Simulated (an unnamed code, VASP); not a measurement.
**Al3Te3H2: VASP beside the unnamed code**

```xyz
8
Lattice="5.5689 0.0000 0.0000 0.0000 5.5689 0.0000 0.0000 0.0000 5.5689" Properties=species:S:1:pos:R:3 pbc="T T T"
Al    0.0000    2.7845    2.7845
Al    2.7845    0.0000    2.7845
Al    2.7845    2.7845    0.0000
Te    2.7845    0.0000    0.0000
Te    0.0000    2.7845    0.0000
Te    0.0000    0.0000    2.7845
H     0.0000    0.0000    0.0000
H     2.7845    2.7845    2.7845
```

Alike in both runs: task single point; functional PBE; k mesh 8 × 8 × 8; occupations gaussian, width 0.1 eV; no spin polarisation.

```csv
,VASP,unnamed code
version,VASP 6.6.1,unnamed code
potentials or method,"VASP PAW PBE potentials, release 64 (Al, Te, H)","scalar-relativistic, plane waves, PAW"
plane-wave cutoff (eV),520,420
valence electrons in the cell,29,59
```

|  | VASP | unnamed code | unnamed code less VASP |
| --- | --- | --- | --- |
| gap on the k mesh at the Fermi level (eV) | none | none | - |
| pressure (GPa) | 0.0 | 0.0 | -0.02 |

A gap of «none» marks a metal or a gap that the smearing closes. VASP's potentials hold 29 valence electrons a cell and the unnamed code's 59, so a difference there can come from the potentials and not from the codes.

Neither program's run includes spin-orbit coupling.

Time and hardware:

- unnamed code: 101 s of wall time on 1 thread of an Arm Neoverse V2, started by `dft run input.yaml --threads 1 --pin off --max-ram 2048MiB --backend cpu --events-out ev --progress --plain --runs-dir out`.

Each run was timed once on a host shared with other jobs, which can slow it. A run may also have computed things that aren't shown. The unnamed code was a development build. These times show the scale of the cost.
